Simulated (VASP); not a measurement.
## CaIr3: single point with HSE06

Crystal: CaIr3.

```
CELL_PARAMETERS angstrom
4.16090 0.00000 0.00000
0.00000 4.16090 0.00000
0.00000 0.00000 4.16090
ATOMIC_POSITIONS crystal
Ca 0.00000 0.00000 0.00000
Ir 0.00000 0.50000 0.50000
Ir 0.50000 0.00000 0.50000
Ir 0.50000 0.50000 0.00000
```

```
Program             : VASP 6.6.1
Task                : single point
Functional          : HSE06
Potentials or basis : VASP PAW PBE potentials, release 64 (Ca_sv, Ir)
Cutoff              : 400 eV
k mesh              : 3 × 3 × 3
Occupations         : fermi-dirac, width 0.1 eV
Spin                : no spin polarisation
```

```
Pressure               : -19.5 GPa
Band gap on the k mesh : zero (an odd number of electrons rules out a gap without spin polarisation)
```

Levels at points of the mesh, in eV from the Fermi level:
```
           k point  band 16  band 17  band 18  band 19  band 20  band 21
(0.00, 0.00, 0.00)     0.22     1.81     2.26     2.26     2.26     3.88
```

It took 8.8 min on 1 thread of Intel Xeon 8481C (shared host), peak memory 0.3 GiB.

Caveat: the k points lie up to 0.50 Å⁻¹ apart, too coarse for converged energies and pressures of a metal; the PAW data sets were made with another functional, which shifts forces and pressure a little; spin-orbit coupling is left out, which moves the levels of the heavy elements.
